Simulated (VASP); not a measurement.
# Ta (Im-3m) in VASP: further runs

Runs on Ta. Level: LDA. Tasks: single point.

Everything below comes from runs of VASP 6.6.1. Logs are shortened: lines on timing, memory, paths and dates and some standing lists are left out, and cuts for length are marked.

### 1 The cell of the first run

It takes space group Im-3m (No. 229, cubic). The conventional cell has a = 3.321 Å, b = 3.321 Å, c = 3.321 Å, α = 90.00°, β = 90.00°, γ = 90.00°. Within 3.8 Å of Ta (site symmetry m-3m) lie 14 Ta at 2.88 to 3.32 Å.

### 2 Single point, LDA

The input, INCAR:

```
ALGO = Normal
EDIFF = 1E-6
ENCUT = 500
GGA_COMPAT = False
ISIF = 2
ISMEAR = -1
LASPH = True
LCHARG = False
LREAL = False
LWAVE = False
NBANDS = 18
NELM = 120
PREC = Accurate
SIGMA = 0.0816
```

The input, KPOINTS:

```
k-points
0
Gamma
  8 8 8
```

The input, POSCAR:

```
Ta
1.0
    3.3214398361      0.0000000000      0.0000000000
    0.0000000000      3.3214398361      0.0000000000
    0.0000000000      0.0000000000      3.3214398361
Ta
2
Direct
    0.0000000000      0.0000000000      0.0000000000
    0.5000000000      0.5000000000      0.5000000000
```

Potentials or basis: VASP PAW LDA potentials, release 64 (Ta_pv).

Run with:

```
> cat potpaw_LDA.64/Ta_pv/POTCAR > POTCAR
> mpirun -np 1 vasp_std > vasp.out
```

OUTCAR:

```text
EDIFF = 1E-6
   ENCUT = 500
   ISIF = 2
   ISMEAR = -1
   LASPH = True
   LREAL = False
   NELM = 120
   PREC = Accurate

 ion  position               nearest neighbor table
   1  0.000  0.000  0.000-   2 2.88   2 2.88   2 2.88   2 2.88   2 2.88   2 2.88   2 2.88   2 2.88

   2  0.500  0.500  0.500-   1 2.88   1 2.88   1 2.88   1 2.88   1 2.88   1 2.88   1 2.88   1 2.88

  LATTYP: Found a simple cubic cell.
 ALAT       =     3.3214398361

  Lattice vectors:

 A1 = (   3.3214398361,   0.0000000000,   0.0000000000)
 A2 = (   0.0000000000,   3.3214398361,   0.0000000000)
 A3 = (   0.0000000000,   0.0000000000,   3.3214398361)

Analysis of symmetry for initial positions (statically):
=====================================================================
 Subroutine PRICEL returns following result:

  LATTYP: Found a body centered cubic cell.
 ALAT       =     3.3214398361

  Lattice vectors:

 A1 = (   1.6607199181,   1.6607199181,  -1.6607199180)
 A2 = (  -1.6607199181,   1.6607199180,   1.6607199180)
 A3 = (   1.6607199181,  -1.6607199180,   1.6607199181)

   2 primitive cells build up your supercell.

 Routine SETGRP: Setting up the symmetry group for a
 simple cubic supercell.

 Subroutine GETGRP returns: Found 48 space group operations
 (whereof 48 operations were pure point group operations)
 out of a pool of 48 trial point group operations.

The static configuration has the point symmetry O_h .

Analysis of symmetry for dynamics (positions and initial velocities):
=====================================================================
 Subroutine PRICEL returns following result:

  LATTYP: Found a body centered cubic cell.
 ALAT       =     3.3214398361

  Lattice vectors:

 A1 = (   1.6607199181,   1.6607199181,  -1.6607199180)
 A2 = (  -1.6607199181,   1.6607199180,   1.6607199180)
 A3 = (   1.6607199181,  -1.6607199180,   1.6607199181)

   2 primitive cells build up your supercell.

 Routine SETGRP: Setting up the symmetry group for a
 simple cubic supercell.

 Subroutine GETGRP returns: Found 48 space group operations
 (whereof 48 operations were pure point group operations)
 out of a pool of 48 trial point group operations.

The dynamic configuration has the point symmetry O_h .

 Subroutine INISYM returns: Found 48 space group operations
[... 88 lines left out ...]
   ICHARG =      2    charge: 1-file 2-atom 10-const
   ISPIN  =      1    spin polarized calculation?
   LNONCOLLINEAR =      F non collinear calculations
   LSORBIT =      F    spin-orbit coupling
   LASPH  =      T    aspherical Exc in radial PAW
   ENCUT  =  500.0 eV  36.75 Ry    6.06 a.u.   6.06  6.06  6.06*2*pi/ulx,y,z
   NELM   =    120;   NELMIN=  2; NELMDL= -5     # of ELM steps
   EDIFF  = 0.1E-05   stopping-criterion for ELM
   LREAL  =      F    real-space projection
   EDIFFG = 0.1E-04   stopping-criterion for IOM
   NSW    =      0    number of steps for IOM
   IBRION =     -1    ionic relax: 0-MD 1-quasi-New 2-CG
   NFREE  =      0    steps in history (QN), initial steepest desc. (CG)
   ISIF   =      2    stress and relaxation
   ISYM   =      2    0-nonsym 1-usesym 2-fastsym
   POTIM  = 0.5000    time-step for ionic-motion
   TEBEG  =    0.0;   TEEND  =   0.0 temperature during run
   PSTRESS=    0.0 pullay stress
   NELECT =      22.0000    total number of electrons
   NUPDOWN=      -1.0000    fix difference up-down
   EMIN   =  10.00;   EMAX   =-10.00  energy-range for DOS
   EFERMI =   0.00;   METHOD = LEGACY
   ISMEAR =    -1;   SIGMA  =   0.08  broadening in eV -4-tet -1-fermi 0-gaus
   EFERMI_NEDOS =   21; number of points for ismear=-14 and -15
   IALGO  =     38    algorithm
   IMIX   =      4    mixing-type and parameters
     AMIX     =   0.40;   BMIX     =  1.00
     AMIX_MAG =   1.60;   BMIX_MAG =  1.00
  volume/ion in A,a.u.               =      18.32       123.64
  Fermi-wavevector in a.u.,A,eV,Ry     =   1.381092  2.609886 25.951965  1.907416
  Thomas-Fermi vector in A             =   2.505909
   LORBIT       =      0    0 simple, 1 ext, 2 COOP (PROOUT), +10 PAW based schemes
   GGA     = CA    functional components
   LHFCALC =     F    Hartree Fock is set to
   AEXX    =    0.0000 exact exchange contribution
   IVDW    =     0    specifies the selected vdW correction
   LEPSILON=     F    determine dielectric tensor
   LRPA    =     F    only Hartree local field effects (RPA)
 non-spin polarized calculation
  energy-cutoff  :      500.00
  volume of cell :       36.64
 maximum number of plane-waves:       952
   NGX = 13   NGY = 13   NGZ = 13

 number of electron      22.0000001 magnetization

 Free energy of the ion-electron system (eV)
  ---------------------------------------------------
  ext. energy  EPLUGINS =         0.00000000
  ---------------------------------------------------
  free energy    TOTEN  =       -25.60822919 eV

  energy without entropy =      -25.54687483  energy(sigma->0) =      -25.57755201

 E-fermi :   5.2587     XC(G=0): -12.7095

 val. band max:        5.1699650246   @ k =   0.2500   0.2500   0.0000
 cond. band min:       5.2626919864   @ k =   0.2500   0.1250   0.0000
 fundamental gap:      0.0927269617
 Fermi energy:         5.2586964828

 k-point     1 :       0.0000    0.0000    0.0000
  band No.  band energies     occupation
      1     -28.4965      2.00000
      2     -28.4965      2.00000
      3     -28.4965      2.00000
      4     -27.7054      2.00000
      5     -27.7054      2.00000
      6     -27.7054      2.00000
[... 481 lines left out ...]
      5     -27.7719      2.00000
      6     -27.7719      2.00000
[... 10 lines left out ...]
     17      13.0075      0.00000
     18      13.0075      0.00000

 [... further k-points ...]

------------------------ aborting loop because EDIFF is reached ----------------------------------------

  FORCE on cell =-STRESS in cart. coord.  units (eV):
  Direction    XX          YY          ZZ          XY          YZ          ZX
  --------------------------------------------------------------------------------------
  -------------------------------------------------------------------------------------
  Total       -2.5866691     -2.5866691     -2.5866691      0.0000000      0.0000000      0.0000000
  in kB     -113.1025221   -113.1025221   -113.1025221      0.0000000      0.0000000      0.0000000
  external PRESSURE =    -113.1025221 kB  Pullay stress =       0.0000000 kB

 VOLUME and BASIS-vectors are now :
 -----------------------------------------------------------------------------
  energy-cutoff  :      500.00
  volume of cell :       36.64
      direct lattice vectors                 reciprocal lattice vectors
     3.321439836  0.000000000  0.000000000     0.301074248  0.000000000  0.000000000
     0.000000000  3.321439836  0.000000000     0.000000000  0.301074248  0.000000000
     0.000000000  0.000000000  3.321439836     0.000000000  0.000000000  0.301074248

 POSITION                                       TOTAL-FORCE (eV/Angst)
 -----------------------------------------------------------------------------------
      0.00000      0.00000      0.00000        -0.000000     -0.000000     -0.000000
      1.66072      1.66072      1.66072         0.000000      0.000000      0.000000
 -----------------------------------------------------------------------------------
    total drift:                                0.000000      0.000000     -0.000000

  FREE ENERGIE OF THE ION-ELECTRON SYSTEM (eV)
  ---------------------------------------------------
  free  energy   TOTEN  =       -25.6082291904 eV

  energy  without entropy=      -25.5468748260  energy(sigma->0) =      -25.57755201
```

OSZICAR:

```text
N       E                     dE             d eps       ncg     rms          rms(c)
DAV:   1     0.164280892821E+03    0.16428E+03   -0.12251E+04  1260   0.122E+03
DAV:   2    -0.226285348752E+02   -0.18691E+03   -0.18351E+03  1550   0.347E+02
DAV:   3    -0.266053635910E+02   -0.39768E+01   -0.39395E+01  1476   0.484E+01
DAV:   4    -0.266336463540E+02   -0.28283E-01   -0.28236E-01  1418   0.432E+00
DAV:   5    -0.266338860116E+02   -0.23966E-03   -0.23965E-03  1416   0.359E-01    0.185E+01
DAV:   6    -0.258410099014E+02    0.79288E+00   -0.83322E-01  1400   0.769E+00    0.869E+00
DAV:   7    -0.256125475787E+02    0.22846E+00   -0.61877E-01  1428   0.625E+00    0.488E-01
DAV:   8    -0.256083078895E+02    0.42397E-02   -0.97581E-03  1422   0.932E-01    0.128E-01
DAV:   9    -0.256082323093E+02    0.75580E-04   -0.25860E-04  1420   0.134E-01    0.308E-02
DAV:  10    -0.256082294125E+02    0.28968E-05   -0.19619E-05  1522   0.404E-02    0.777E-03
DAV:  11    -0.256082291904E+02    0.22215E-06   -0.11148E-06   790   0.983E-03
   1 F= -.25608229E+02 E0= -.25577552E+02  d E =-.613544E-01
```

Run time: 7.7 s. Hardware: 1 thread of AMD EPYC 7R13, shared host; peak memory 0.14 GiB.

Results:

```yaml
Free_energy: -25.6082 eV
Pressure: -11.3 GPa
Band_gap_on_the_k_mesh: zero (bands 11 and 12 overlap by 2.85 eV)
```

Levels at points of the mesh, in eV from the Fermi level:
| k point | band 6 | band 7 | band 8 | band 9 | band 10 | band 11 | band 12 | band 13 | band 14 | band 15 |
| --- | --- | --- | --- | --- | --- | --- | --- | --- | --- | --- |
| (0.00, 0.00, 0.00) | -32.96 | -7.78 | -3.72 | -3.72 | 0.67 | 0.67 | 0.67 | 3.87 | 3.87 | 6.65 |
| (0.50, 0.00, 0.00) | -33.35 | -3.63 | -3.63 | -0.92 | -0.92 | 1.22 | 1.22 | 1.22 | 1.22 | 3.09 |
| (0.50, 0.50, 0.00) | -32.97 | -4.30 | -4.30 | -1.53 | -1.53 | 1.66 | 1.66 | 3.74 | 3.74 | 4.73 |
| (0.50, 0.50, 0.50) | -33.53 | -1.19 | -1.19 | -1.19 | -1.19 | -1.19 | -1.19 | 4.89 | 4.89 | 4.89 |

Caveat: the cell stands under tension; spin-orbit coupling is left out, which moves the levels of the heavy elements.

### 3 Single point, LDA

The input, INCAR:

```
SYSTEM = Ta
PREC = Accurate
ENCUT = 500
EDIFF = 1E-6
ISMEAR = -1
SIGMA = 0.0816
LREAL = .FALSE.
LASPH = .TRUE.
NELM = 120
ALGO = Normal
ISIF = 2
LWAVE = .FALSE.
LCHARG = .FALSE.
NBANDS = 18
GGA_COMPAT = .FALSE.
```

The input, KPOINTS:

```
Automatic mesh
0
G
  8 8 8
  0 0 0
```

POSCAR is that of step 2.

Potentials or basis: VASP PAW LDA potentials, release 64 (Ta_pv).

Run with:

```
> cat potpaw_LDA.64/Ta_pv/POTCAR > POTCAR
> mpirun -np 1 vasp_std > vasp.out
```

Run time: 7.7 s. Hardware: 1 thread of AMD EPYC 7R13, shared host; peak memory 0.14 GiB.

It converged, with:

```yaml
Free_energy: -25.6082 eV
Pressure: -11.3 GPa
Band_gap_on_the_k_mesh: zero (bands 11 and 12 overlap by 2.85 eV)
```

Levels at points of the mesh, in eV from the Fermi level:
```tsv
k point	band 8	band 9	band 10	band 11	band 12	band 13
(0.00, 0.00, 0.00)	-3.72	-3.72	0.67	0.67	0.67	3.87
(0.50, 0.00, 0.00)	-3.63	-0.92	-0.92	1.22	1.22	1.22
(0.50, 0.50, 0.00)	-4.30	-1.53	-1.53	1.66	1.66	3.74
(0.50, 0.50, 0.50)	-1.19	-1.19	-1.19	-1.19	-1.19	4.89
```

Caveat: the cell stands under tension; spin-orbit coupling is left out, which moves the levels of the heavy elements.

The gap in the log of VASP goes by the Fermi energy; the results here count the filled bands.